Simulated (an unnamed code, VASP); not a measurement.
BaTe: VASP beside the unnamed code

POSCAR

```
BaTe
1.0
    0.0000000000      3.5323793482      3.5323793482
    3.5323793482      0.0000000000      3.5323793482
    3.5323793482      3.5323793482      0.0000000000
Ba Te
1 1
Direct
    0.0000000000      0.0000000000      0.0000000000
    0.5000000000      0.5000000000      0.5000000000
```

File INCAR.step1:

```
PREC = Accurate ; ENCUT = 520
EDIFF = 1E-5 ; ISMEAR = 0
SIGMA = 0.01 ; LREAL = False
LASPH = True ; NELM = 100
ALGO = Normal ; ISIF = 2
LWAVE = True ; GGA = PE
NBANDS = 15
```

INCAR.step2

```
PREC = Accurate ; ENCUT = 520
EDIFF = 1E-6 ; ISMEAR = 0
SIGMA = 0.01 ; LREAL = False
LASPH = True ; NELM = 100
ALGO = Normal ; ISIF = 2
LWAVE = False ; LCHARG = True
GGA = PE ; LHFCALC = True
HFSCREEN = 0.2079 ; PRECFOCK = Normal
LELF = True ; LVHAR = True
ISTART = 1 ; NBANDS = 15
```

File KPOINTS:

```
regular mesh
0
Gamma
  4 4 4
```

Input for the unnamed code:

```yaml
crystal:
  lattice:
    - [0.0, 3.5323793482, 3.5323793482]
    - [3.5323793482, 0.0, 3.5323793482]
    - [3.5323793482, 3.5323793482, 0.0]
  atoms:
    - { symbol: Ba, position: [0.0, 0.0, 0.0] }
    - { symbol: Te, position: [0.5, 0.5, 0.5] }
kpoints:
  mp_grid: { grid: [4, 4, 4] }
  band_path:
    path:
      - [0.0, 0.0, 0.0]
      - [0.5, 0.0, 0.5]
      - [0.625, 0.25, 0.625]
      - [0.375, 0.375, 0.75]
      - [0.5, 0.5, 0.5]
      - [0.5, 0.25, 0.75]
      - [0.0, 0.5, 0.5]
    npoints: 1
hamiltonian:
  xc: hse06
scf:
  occupations: { method: fixed }
  n_extra_bands: 4
output:
  forces: true
  stress: true
  eigenvalues: true
```

Alike in both runs: task single point; functional HSE06; k mesh 4 × 4 × 4; no spin polarisation.

```csv
,VASP,unnamed code
version,VASP 6.6.1,unnamed code
potentials or method,"VASP PAW PBE potentials, release 64 (Ba_sv, Te)","plane waves, PAW"
plane-wave cutoff (eV),520,420
occupations,"gaussian, width 0.01 eV",fixed
valence electrons in the cell,16,26
```

The unnamed code gave:

* gap on the k mesh at the Fermi level (eV): 2.35
* pressure (GPa): -0.2

Task: Estimate VASP's values.

Result: gap on the k mesh at the Fermi level (eV): 2.30; pressure (GPa): 0.0.

VASP's potentials hold 16 valence electrons a cell and the unnamed code's 26, so a difference there can come from the potentials and not from the codes. The unnamed code's warnings: stress exchange threshold loose, stress scf threshold loose.

Neither program's run includes spin-orbit coupling.

Cost of the runs:

- unnamed code: 86 s of wall time on 2 threads (processor not recorded), started by `dft run input.yaml --threads 2 --pin off --max-ram 2211MiB --backend cpu --events-out ev --progress --plain --runs-dir out`.

Each run was timed once on a shared host, so it is rough. A run may also have computed things that aren't shown. The unnamed code was a development build.
